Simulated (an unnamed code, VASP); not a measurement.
**Two plane-wave programs on Si16N**

```
Si N
1.0
     0.00000    5.43000    5.43000
     5.43000    0.00000    5.43000
     5.43000    5.43000    0.00000
Si N
16 1
Direct
  0.01619 0.01655 0.95109
  0.10495 0.10534 0.12811
  0.99387 0.99405 0.49886
  0.14109 0.14136 0.57651
  0.05526 0.47273 0.99971
  0.10496 0.66200 0.12810
  0.99382 0.51360 0.49882
  0.13256 0.62119 0.62530
  0.47250 0.05556 0.99948
  0.66162 0.10537 0.12811
  0.51327 0.99405 0.49886
  0.62102 0.13305 0.62496
  0.47236 0.47278 0.99969
  0.63455 0.63428 0.09675
  0.50762 0.50821 0.47660
  0.62102 0.62119 0.62527
  0.32602 0.32634 0.02170
```

Alike in both runs: functional PBEsol; k mesh 2 × 2 × 2; occupations gaussian, width 0.02 eV; collinear spin.

The unnamed code relaxed the structure, and its values are those at the end. VASP's run is a single point on that final structure, the one shown.

|  | VASP | unnamed code |
| --- | --- | --- |
| version | VASP 6.6.1 | unnamed code |
| potentials or method | VASP PAW PBE potentials, release 64 (Si, N) | scalar-relativistic, plane waves, PAW |
| plane-wave cutoff (eV) | 520 | 420 |
| valence electrons in the cell | 69 | 69 |

```csv
,VASP,unnamed code,unnamed code less VASP
rms of the force components (eV/Å),0.015,0.012,-0.0028
net moment per atom (μB),0.01,0.01,0.000
```

VASP's potentials were made for PBE, not for PBEsol, and the unnamed code warns of the same on its side.

The k mesh is coarse, so the values compare programs but aren't converged.

Time and hardware:

|  | unnamed code | VASP |
| --- | --- | --- |
| wall time | 154 s | not given |
| run on | 2 threads | 1 core |
| processor | Intel Xeon Platinum 8488C (Sapphire Rapids) | Intel Xeon 8259CL |
| launch command | `dft run input.yaml --threads 2 --pin off --max-ram 5120MiB --backend cpu --events-out ev --progress --plain --runs-dir out` | `mpirun -np 1 vasp_std > vasp.out` |

Each run was timed once on a host shared with other jobs, which can slow it. The unnamed code's time covers its whole relaxation, of 12 steps. The unnamed code was a development build. These times show the scale of the cost.
